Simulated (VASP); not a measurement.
B15As16 (a cell with a defect) (vacancy hop of B), 31 atoms in the cell. The cell holds a defect, 31 atoms: a = 8.330 Å, b = 8.330 Å, c = 8.330 Å, α = 109.47°, β = 109.47°, γ = 109.47°. 

```yaml
Program: VASP 6.6.1
Task: single point
Functional: PBE
Potentials_or_basis: VASP PAW PBE potentials, release 64 (B, As)
Cutoff: 420 eV
k_mesh: 1 × 1 × 1
Occupations: fermi-dirac, width 0.01 eV
Spin: collinear spin
Fixed_moment: 1 μB
Dipole_correction: no
Charge: -2
Further_INCAR_settings: LREAL = Auto; ALGO = Normal; EDIFF = 1e-06; NBANDS = 88; NELECT = 127.0
```

Potentials or basis: VASP PAW PBE potentials, release 64 (B, As).

Launch:

```console
$ cat potpaw_PBE.64/B/POTCAR potpaw_PBE.64/As/POTCAR > POTCAR
$ mpirun -np 1 vasp_gam > vasp.out
```

Hardware: 1 thread of Intel(R) Xeon(R) Platinum 8488C (Sapphire Rapids), with other jobs on the host.

Problem. Estimate the wall time of this run.

Solution. It took 2.5 min on 1 thread of Intel(R) Xeon(R) Platinum 8488C (Sapphire Rapids), with other jobs on the host, peak memory 0.53 GiB. Counts: scf iterations 16, k points 1.
